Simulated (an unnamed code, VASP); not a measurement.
## CeO2 in VASP and in the unnamed code

```
Ce O
1.0
     0.00000    2.74299    2.74299
     2.74299    0.00000    2.74299
     2.74299    2.74299    0.00000
Ce O
1 2
Direct
  0.00000 0.00000 0.00000
  0.25000 0.25000 0.25000
  0.75000 0.75000 0.75000
```

Alike in both runs: task relaxation of cell and atoms; functional PBE; k mesh 8 × 8 × 8; occupations gaussian, width 0.02 eV; no spin polarisation.

|  | VASP | unnamed code |
| --- | --- | --- |
| version | VASP 6.6.1 | unnamed code |
| potentials or method | VASP PAW PBE potentials, release 64 (Ce, O), cutoff 600 eV | scalar-relativistic, all-electron LAPW |

```tsv
	VASP	unnamed code	unnamed code less VASP
gap on the k mesh at the Fermi level, each at its own relaxed structure (eV)	1.87	1.92	+0.051
relaxed volume (Å³/atom)	13.59	13.60	+0.010
relaxed length of the cell vector where the two differ most in proportion (Å)	3.863	3.864	+0.0009
```

The unnamed code ran all-electron here, and VASP with PAW potentials.

Neither program's run includes spin-orbit coupling.

Time and hardware:

- unnamed code: 49 s of wall time on 1 thread of an AMD EPYC 7R43 (Zen 3), started by `dft run input.yaml --threads 1 --pin off --max-ram 3072MiB --backend cpu --events-out ev --progress --plain --runs-dir out`.

Each time is that of a single run on a host shared with other jobs, which can slow it. The unnamed code's time covers its whole relaxation, of 5 steps. The unnamed code was a development build. These times show the scale of the cost.
